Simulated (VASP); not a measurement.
Here is a VASP 6.6.1 calculation.

Contents of INCAR:

```
ALGO     = Normal         # electronic algorithm
DIPOL    = 0.5 0.5 0.360
EDIFF    = 1E-6           # SCF threshold, eV
ENCUT    = 400            # plane-wave cutoff, eV
GGA      = PS             # functional
GGA_COMPAT= False        
IDIPOL   = 3            
ISIF     = 2              # what is computed and relaxed
ISMEAR   = 0              # smearing method
IVDW     = 12             # dispersion correction
LASPH    = True           # aspherical terms in the spheres
LCHARG   = True           # write CHGCAR
LDIPOL   = True         
LELF     = True           # ELF
LREAL    = False          # projectors in reciprocal space
LVACPOTAV= True         
LVHAR    = True         
LWAVE    = False          # write WAVECAR
NBANDS   = 20             # bands
NELM     = 120            # most SCF steps
NELMDL   = -8           
PREC     = Accurate       # precision mode
SIGMA    = 0.04           # smearing width, eV
```

File KPOINTS:

```
k-points
0
Gamma
  12 12 1
```

Contents of POSCAR:

```
MoSeS
1.0
    3.2202049051      0.0000000000      0.0000000000
   -1.6101024525      2.7887792532      0.0000000000
    0.0000000000      0.0000000000     26.0000000000
S Mo Se
1 1 1
Direct
    0.6666666667      0.3333333333      0.3000083566
    0.3333333333      0.6666666667      0.3583138269
    0.6666666667      0.3333333333      0.4229758920
```

Potentials or basis: VASP PAW PBE potentials, release 64 (S, Mo_sv, Se).

Run with:

```sh
$ cat potpaw_PBE.64/S/POTCAR potpaw_PBE.64/Mo_sv/POTCAR potpaw_PBE.64/Se/POTCAR > POTCAR
$ mpirun -np 1 vasp_std > vasp.out
```

(1) Predict the dispersion energy per atom.

(2) Predict the largest force.

## Answers

(1) -0.263 eV.

(2) 0.152 eV/Å.

Caveat: the PAW data sets were made with another functional, which shifts forces and pressure a little.

The PBEsol+D3(BJ) single point behind this (3 atoms in its input) took 3.5 min on one MPI rank of Intel Xeon 8481C. The host was shared, so the time is rough.
